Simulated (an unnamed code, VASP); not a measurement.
**Two plane-wave programs on Zr2CrO3**

```
CELL_PARAMETERS angstrom
5.62770 0.00000 0.00000
-2.81385 4.87373 0.00000
0.00000 0.00000 2.99731
ATOMIC_POSITIONS crystal
Zr 0.33333 0.66667 0.00000
Zr 0.66667 0.33333 0.00000
Cr 0.00000 0.00000 0.00000
O 0.50000 0.00000 0.50000
O 0.50000 0.50000 0.50000
O 0.00000 0.50000 0.50000
```

Alike in both runs: functional PBE; k mesh 6 × 6 × 6; occupations gaussian, width 0.1 eV; collinear spin.

The unnamed code relaxed the structure, and its values are those at the end. VASP's run is a single point on that final structure, the one shown.

|  | VASP | unnamed code |
| --- | --- | --- |
| version | VASP 6.6.1 | unnamed code |
| potentials or method | VASP PAW PBE potentials, release 64 (Zr_sv, Cr_pv, O), cutoff 600 eV | scalar-relativistic, plane waves, PAW |
| valence electrons in the cell | 54 | 56 |

```csv
,VASP,unnamed code,unnamed code less VASP
gap on the k mesh at the Fermi level (eV),none,none,-
pressure (GPa),0.2,0.1,-0.05
net moment per atom (μB),0.86,0.86,-0.001
size of the moment on the site where the two differ most (μB),4.13,4.25,+0.119
```

Site moments also hang on the region over which each program counts them. A gap of «none» marks a metal or a gap that the smearing closes. VASP's potentials hold 54 valence electrons a cell and the unnamed code's 56, so a difference there can come from the potentials and not from the codes.

Run times:

- unnamed code: 100 s of wall time on 1 thread of an Arm Neoverse V2, started by `dft run input.yaml --threads 1 --pin off --max-ram 2560MiB --backend cpu --events-out ev --progress --plain --runs-dir out`.

Each run was timed once on a host shared with other jobs, which can slow it. The unnamed code's time covers its whole relaxation, of 11 steps. The unnamed code was a development build. These times show the scale of the cost.
